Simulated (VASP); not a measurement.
Crystal: CsH.

```
Cs H
1.0
     0.00000    3.56372    3.56372
     3.56372    0.00000    3.56372
     3.56372    3.56372    0.00000
Cs H
1 1
Direct
  0.00000 0.00000 0.00000
  0.25000 0.25000 0.25000
```

This cell differs from its parent crystal: volume changed by +6%.

Base run:

- Program: VASP 6.6.1
- Functional: r2SCAN
- Potentials or basis: VASP PAW PBE potentials, release 64 (Cs_sv, H)
- Cutoff: 550 eV
- k mesh: 6 × 6 × 6
- Occupations: gaussian, width 0.01 eV
- Spin: no spin polarisation

Its results: band gap on the k mesh 3.19 eV, indirect (least direct gap 3.21 eV); pressure -0.3 GPa.

Task: The run is repeated on the same cell with these changes: functional from r2SCAN to PBE; cutoff from 550 eV to 500 eV. What comes out?

Result: Band gap on the k mesh 2.90 eV, indirect (least direct gap 2.92 eV); pressure -0.3 GPa.

r2SCAN gives the wider gap, since meta-GGAs in the generalised Kohn-Sham scheme recover part of the derivative discontinuity.

Caveats: spin-orbit coupling is left out, which moves the levels of the heavy elements; the PAW data sets were made with another functional, which shifts forces and pressure a little (some runs).

A k mesh can miss the band edges.

Wall time of the runs with 2 atoms in the input: PBE single point, 50 s; r2SCAN single point, 2.7 min. They ran on one MPI rank of Intel Xeon 8259CL. Launch command: `mpirun -np 1 vasp_std > vasp.out`. The times give a sense of scale, and aren't a controlled comparison. The hosts were shared, so the times are rough.
